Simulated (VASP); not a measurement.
# ScAl3N4 (P1) in VASP: single point with LDA

Aim: the single point of ScAl3N4 with LDA.

Program: VASP 6.6.1. These are calculated values, not measurements. Logs are shortened: lines on timing, memory, paths and dates and some standing lists are left out, and cuts for length are marked.

**1. The cell of the first run**

The typed cell holds 16 atoms: a = 5.548 Å, b = 5.822 Å, c = 6.473 Å, α = 106.12°, β = 89.98°, γ = 118.32°.

**2. Single point, LDA (atoms moved along the polar distortion)**

File INCAR:

```
SYSTEM = ScAl3N4
  PREC = Accurate
  ENCUT = 520
  EDIFF = 1E-6
  ISMEAR = 0
  SIGMA = 0.01
  LREAL = Auto
  LASPH = .True.
  NELM = 80
  ALGO = Normal
  ISIF = 2
  LWAVE = .False.
  LCHARG = .False.
  NBANDS = 54
```

File KPOINTS:

```
regular mesh
0
Gamma
  6 6 4
  0 0 0
```

File POSCAR:

```
ScAl3N4
1.0
    4.8052704893     -2.7733765745     -0.0071344788
   -3.2058220830     -0.0169330400     -4.8598131143
    3.2373037387      5.6052829177     -0.0013837804
Sc Al N
2 6 8
Direct
    0.3616787492      0.0570432736      0.0134831078
    0.9458513448      0.5560058838      0.1392188749
    0.8585134204      0.0520624185      0.2637653645
    0.3600838766      0.0532007667      0.5140167081
    0.8606053869      0.0535947760      0.7625478115
    0.4422167031      0.5520769179      0.3894202638
    0.9433201866      0.5530509123      0.6382576885
    0.4435884663      0.5546775733      0.8873493218
    0.6113803718      0.5620131595      0.1408789192
    0.1169937604      0.5647106297      0.3935091265
    0.6164157844      0.5645311493      0.6406764300
    0.1164315245      0.5650632974      0.8892230242
    0.7017185247      0.0634864762      0.0158673840
    0.1964882093      0.0621874767      0.2676123857
    0.6981587590      0.0641218763      0.5159966060
    0.1985549317      0.0661734127      0.7641769834
```

Potentials or basis: VASP PAW LDA potentials, release 64 (Sc_sv, Al, N).

Launch:

```console
$ cat potpaw_LDA.64/Sc_sv/POTCAR potpaw_LDA.64/Al/POTCAR potpaw_LDA.64/N/POTCAR > POTCAR
$ mpirun -np 1 vasp_std > vasp.out
```

OUTCAR:

```text
SYSTEM = ScAl3N4
   PREC = Accurate
   ENCUT = 520
   EDIFF = 1E-6
   ISMEAR = 0
   LREAL = Auto
   LASPH = .True.
   NELM = 80
   ISIF = 2

 ion  position               nearest neighbor table
   1  0.362  0.057  0.013-  13 1.87  16 1.88  14 1.88  12 2.39   9 2.46   6 3.05   8 3.05   2 3.06
                             8 3.06   2 3.07   7 3.08   5 3.21   3 3.21   5 3.21   3 3.22   4 3.23
   2  0.946  0.556  0.139-   9 1.87  12 1.88  10 1.88  13 2.40  14 2.46   3 3.04   4 3.06   1 3.06
                             1 3.07   5 3.07   3 3.08   6 3.21   8 3.21   6 3.22   8 3.22   7 3.24
   3  0.859  0.052  0.264-  14 1.85  13 1.86  15 1.86   9 2.38  10 2.49   2 3.04   6 3.06   7 3.06
                             8 3.06   6 3.07   2 3.08   4 3.21   1 3.21   4 3.22   1 3.22   5 3.23
   4  0.360  0.053  0.514-  15 1.85  16 1.85  14 1.86  10 2.38  11 2.49   6 3.05   2 3.06   6 3.06
                             7 3.06   8 3.06   7 3.06   5 3.20   3 3.21   5 3.21   3 3.22   1 3.23
   5  0.861  0.054  0.763-  16 1.84  13 1.86  15 1.86  11 2.38  12 2.49   7 3.05   7 3.06   8 3.06
                             8 3.06   6 3.07   2 3.07   4 3.20   4 3.21   1 3.21   1 3.21   3 3.23
   6  0.442  0.552  0.389-  10 1.84  11 1.86   9 1.86  14 2.38  15 2.49   1 3.05   4 3.05   4 3.06
                             3 3.06   5 3.07   3 3.07   7 3.20   2 3.21   7 3.21   8 3.22   2 3.22
   7  0.943  0.553  0.638-  11 1.85  10 1.85  12 1.85  15 2.38  16 2.50   5 3.05   5 3.06   4 3.06
                             3 3.06   4 3.06   1 3.08   6 3.20   8 3.21   8 3.21   6 3.21   2 3.24
   8  0.444  0.555  0.887-  12 1.84  11 1.86   9 1.87  16 2.38  13 2.47   1 3.05   1 3.06   5 3.06
                             5 3.06   4 3.06   3 3.06   7 3.21   2 3.21   7 3.21   6 3.22   2 3.22
   9  0.611  0.562  0.141-   6 1.86   8 1.87   2 1.87   3 2.38   1 2.46
  10  0.117  0.565  0.394-   6 1.84   7 1.85   2 1.88   4 2.38   3 2.49
  11  0.616  0.565  0.641-   7 1.85   6 1.86   8 1.86   5 2.38   4 2.49
  12  0.116  0.565  0.889-   8 1.84   7 1.85   2 1.88   1 2.39   5 2.49
  13  0.702  0.063  0.016-   3 1.86   5 1.86   1 1.87   2 2.40   8 2.47
  14  0.196  0.062  0.268-   3 1.85   4 1.86   1 1.88   6 2.38   2 2.46
  15  0.698  0.064  0.516-   4 1.85   3 1.86   5 1.86   7 2.38   6 2.49
  16  0.199  0.066  0.764-   5 1.84   4 1.85   1 1.88   8 2.38   7 2.50

  LATTYP: Found a triclinic cell.
 ALAT       =     5.8219726435
 B/A-ratio  =     0.9529724014
 C/A-ratio  =     1.1118172284
 COS(alpha) =     0.0002943112
 COS(beta)  =     0.2777307694
 COS(gamma) =     0.4743829392

  Lattice vectors:

 A1 = (   3.2058220830,   0.0169330400,   4.8598131143)
 A2 = (   4.8052704893,  -2.7733765745,  -0.0071344788)
 A3 = (   3.2373037387,   5.6052829177,  -0.0013837804)

Analysis of symmetry for initial positions (statically):
=====================================================================
 Subroutine PRICEL returns:
 Original cell was already a primitive cell.

 Routine SETGRP: Setting up the symmetry group for a
 triclinic supercell.

 Subroutine GETGRP returns: Found  1 space group operations
 (whereof  1 operations were pure point group operations)
 out of a pool of  2 trial point group operations.

The static configuration has the point symmetry C_1 .

Analysis of symmetry for dynamics (positions and initial velocities):
=====================================================================
 Subroutine PRICEL returns:
 Original cell was already a primitive cell.

 Routine SETGRP: Setting up the symmetry group for a
 triclinic supercell.

 Subroutine GETGRP returns: Found  1 space group operations
 (whereof  1 operations were pure point group operations)
 out of a pool of  2 trial point group operations.

The dynamic configuration has the point symmetry C_1 .

 Subroutine INISYM returns: Found  1 space group operations
 (whereof  1 operations are pure point group operations),
 and found     1 'primitive' translations

----------------------------------------------------------------------------------------

                                     Primitive cell

  volume of cell :     174.6715

  direct lattice vectors                    reciprocal lattice vectors
     4.805270489 -2.773376574 -0.007134479     0.155953620 -0.090095570 -0.102562373
    -3.205822083 -0.016933040 -4.859813114    -0.000250920  0.000094160 -0.205604036
     3.237303739  5.605282918 -0.001383780     0.077161826  0.133826011 -0.051366825

  length of vectors
     5.548179251  5.821972643  6.472969488     0.207262596  0.205604211  0.162794039

[... 46 lines left out ...]

  Cartesian coordinates                     Fractional coordinates (reciprocal lattice)
     0.025992270 -0.015015928 -0.017093729     0.166666667  0.000000000  0.000000000
    -0.000041820  0.000015693 -0.034267339    -0.000000000  0.166666667 -0.000000000
     0.019290457  0.033456503 -0.012841706     0.000000000  0.000000000  0.250000000

  Length of vectors
     0.034543766  0.034267368  0.040698510

  Shift w.r.t. Gamma in fractional coordinates (k-lattice)
     0.000000000  0.000000000  0.000000000

 Subroutine IBZKPT returns following result:
 ===========================================

 Found     76 irreducible k-points:

 Following reciprocal coordinates:
            Coordinates               Weight
  0.000000  0.000000  0.000000      1.000000
  0.166667 -0.000000 -0.000000      2.000000
  0.333333  0.000000 -0.000000      2.000000
  0.500000  0.000000 -0.000000      1.000000
  0.000000  0.166667  0.000000      2.000000
  0.166667  0.166667 -0.000000      2.000000
[... 16 lines left out ...]
  0.333333 -0.000000  0.250000      2.000000
  0.500000  0.000000  0.250000      2.000000
 [... further k-points ...]
   k-points           NKPTS =     76   k-points in BZ     NKDIM =     76   number of bands    NBANDS=     54
   number of dos      NEDOS =    301   number of ions     NIONS =     16
   total plane-waves  NPLWV =  96768
   dimension x,y,z NGX =    42 NGY =   48 NGZ =   48
   dimension x,y,z NGXF=    84 NGYF=   96 NGZF=   96
   ions per type =               2   6   8
   NGX,Y,Z   is equivalent  to a cutoff of  12.58, 13.71, 12.33 a.u.
   NGXF,Y,Z  is equivalent  to a cutoff of  25.17, 27.41, 24.66 a.u.
 SYSTEM =  ScAl3N4
   PREC   = accura    normal or accurate (medium, high low for compatibility)
   ISTART =      0    job   : 0-new  1-cont  2-samecut
   ICHARG =      2    charge: 1-file 2-atom 10-const
   ISPIN  =      1    spin polarized calculation?
   LNONCOLLINEAR =      F non collinear calculations
   LSORBIT =      F    spin-orbit coupling
   LASPH  =      T    aspherical Exc in radial PAW
   ENCUT  =  520.0 eV  38.22 Ry    6.18 a.u.  10.32 10.83 12.04*2*pi/ulx,y,z
   NELM   =     80;   NELMIN=  2; NELMDL= -5     # of ELM steps
   EDIFF  = 0.1E-05   stopping-criterion for ELM
   LREAL  =      T    real-space projection
   EDIFFG = 0.1E-04   stopping-criterion for IOM
   NSW    =      0    number of steps for IOM
   IBRION =     -1    ionic relax: 0-MD 1-quasi-New 2-CG
   NFREE  =      0    steps in history (QN), initial steepest desc. (CG)
   ISIF   =      2    stress and relaxation
   ISYM   =      2    0-nonsym 1-usesym 2-fastsym
   POTIM  = 0.5000    time-step for ionic-motion
   TEBEG  =    0.0;   TEEND  =   0.0 temperature during run
   PSTRESS=    0.0 pullay stress
   NELECT =      80.0000    total number of electrons
   NUPDOWN=      -1.0000    fix difference up-down
   EMIN   =  10.00;   EMAX   =-10.00  energy-range for DOS
   EFERMI =   0.00;   METHOD = LEGACY
   ISMEAR =     0;   SIGMA  =   0.01  broadening in eV -4-tet -1-fermi 0-gaus
   EFERMI_NEDOS =   21; number of points for ismear=-14 and -15
   IALGO  =     38    algorithm
   IMIX   =      4    mixing-type and parameters
     AMIX     =   0.40;   BMIX     =  1.00
     AMIX_MAG =   1.60;   BMIX_MAG =  1.00
  volume/ion in A,a.u.               =      10.92        73.67
  Fermi-wavevector in a.u.,A,eV,Ry     =   1.261917  2.384678 21.666390  1.592435
  Thomas-Fermi vector in A             =   2.395352
   LORBIT       =      0    0 simple, 1 ext, 2 COOP (PROOUT), +10 PAW based schemes
   GGA     = CA    functional components
   LHFCALC =     F    Hartree Fock is set to
   AEXX    =    0.0000 exact exchange contribution
   IVDW    =     0    specifies the selected vdW correction
   LEPSILON=     F    determine dielectric tensor
   LRPA    =     F    only Hartree local field effects (RPA)
 non-spin polarized calculation
 Gauss-broadening in eV      SIGMA  =   0.01
  energy-cutoff  :      520.00
  volume of cell :      174.67
 maximum number of plane-waves:      4722
 NGX is ok and might be reduce to    42

 number of electron      80.0000005 magnetization

 Free energy of the ion-electron system (eV)
  ---------------------------------------------------
  ext. energy  EPLUGINS =         0.00000000
  ---------------------------------------------------
  free energy    TOTEN  =      -132.74398552 eV

  energy without entropy =     -132.74398552  energy(sigma->0) =     -132.74398552

 E-fermi :   6.5530     XC(G=0): -11.3590

 val. band max:        6.4468546184   @ k =   0.0000   0.0000   0.0000
 cond. band min:       8.9191027316   @ k =   0.0000  -0.3333   0.2500
 fundamental gap:      2.4722481132
 Fermi energy:         6.5529920617

 k-point     1 :       0.0000    0.0000    0.0000
  band No.  band energies     occupation
      1     -40.0966      2.00000
      2     -40.0389      2.00000
      3     -19.6391      2.00000
      4     -19.5179      2.00000
      5     -19.5064      2.00000
      6     -19.5021      2.00000
[... 1309 lines left out ...]
     51      12.2478      0.00000
     52      12.7722      0.00000

 [... further k-points ...]

 [bands above 52 left out]

------------------------ aborting loop because EDIFF is reached ----------------------------------------

  FORCE on cell =-STRESS in cart. coord.  units (eV):
  Direction    XX          YY          ZZ          XY          YZ          ZX
  --------------------------------------------------------------------------------------
  -------------------------------------------------------------------------------------
  Total       19.9250305     18.1696571    -17.3074364     -1.6467784      0.5456882     -0.0215052
  in kB      182.7626966    166.6615023   -158.7527680    -15.1051041      5.0053344     -0.1972570
  external PRESSURE =      63.5571436 kB  Pullay stress =       0.0000000 kB

 VOLUME and BASIS-vectors are now :
 -----------------------------------------------------------------------------
  energy-cutoff  :      520.00
  volume of cell :      174.67
      direct lattice vectors                 reciprocal lattice vectors
     4.805270489 -2.773376574 -0.007134479     0.155953620 -0.090095570 -0.102562373
    -3.205822083 -0.016933040 -4.859813114    -0.000250920  0.000094160 -0.205604036
     3.237303739  5.605282918 -0.001383780     0.077161826  0.133826011 -0.051366825

 POSITION                                       TOTAL-FORCE (eV/Angst)
 -----------------------------------------------------------------------------------
      1.59874     -0.92846     -0.27982        -0.492659      0.133328      0.316334
      3.21331     -1.85226     -2.70903         0.453389      0.002972      0.187324
      4.81237     -0.90338     -0.25950         0.135826      0.149605      0.138891
      3.22378      1.88166     -0.26183        -0.315680      0.180934      0.186808
      6.43223      1.88661     -0.26766        -0.067564     -0.202987      0.349949
      1.61578      0.94703     -2.68668         0.039915      0.159984      0.112662
[... 8 lines left out ...]
      4.81972      0.95496     -0.31732        -0.013792      0.009146     -0.256992
      3.21584      3.73164     -0.32406        -2.983264     -1.960292     -0.347816
 -----------------------------------------------------------------------------------
    total drift:                               -0.000271      0.001185      0.003584

  FREE ENERGIE OF THE ION-ELECTRON SYSTEM (eV)
  ---------------------------------------------------
  free  energy   TOTEN  =      -132.7439855215 eV

  energy  without entropy=     -132.7439855215  energy(sigma->0) =     -132.74398552
```

It took 48 min on 1 thread of AMD EPYC 7R13, shared host; peak memory 0.5 GiB.

Results:

* Free energy: -132.7440 eV
* Pressure: 6.4 GPa
* Largest force: 3.939 eV/Å
* Band gap on the k mesh: 2.47 eV (least direct gap 2.52 eV)

Forces in eV/Å, atoms in the order of the input:
```
Sc  -0.493  0.133  0.316
Sc   0.453  0.003  0.187
Al   0.136  0.150  0.139
Al  -0.316  0.181  0.187
Al  -0.068 -0.203  0.350
Al   0.040  0.160  0.113
Al   0.277 -0.241  0.361
Al  -0.054 -0.148  0.315
N   -3.425  1.934 -0.214
N    2.990  1.995 -0.286
N    0.043  0.040 -0.297
N   -0.185 -3.620 -0.206
N    3.405 -1.970 -0.158
N    0.193  3.538 -0.202
N   -0.014  0.009 -0.257
N   -2.983 -1.960 -0.348
```

Levels at points of the mesh, in eV from the valence-band top:
```
           k point  band 38  band 39  band 40  band 41  band 42  band 43
(0.00, 0.00, 0.00)    -1.64    -1.53     0.00     2.52     3.05     3.25
(0.50, 0.00, 0.00)    -1.47    -1.33    -1.11     3.23     3.59     3.91
(0.00, 0.50, 0.00)    -1.75    -1.53    -1.41     3.29     3.33     3.59
(0.50, 0.50, 0.00)    -1.37    -1.20    -1.17     3.39     3.56     3.61
(0.00, 0.00, 0.50)    -1.54    -0.83    -0.77     3.36     3.66     3.90
(0.50, 0.00, 0.50)    -1.46    -1.29    -1.21     3.45     3.70     3.93
(0.00, 0.50, 0.50)    -1.98    -1.72    -1.56     2.69     2.85     4.17
(0.50, 0.50, 0.50)    -1.40    -1.39    -1.32     3.40     3.66     3.76
```

Caveat: the cell differs from its parent crystal (atoms moved along the polar distortion); the stress differs along the axes, from -16 to 18 GPa; forces of over 1 eV/Å act on the atoms, so gaps and moduli don't describe the material at rest.
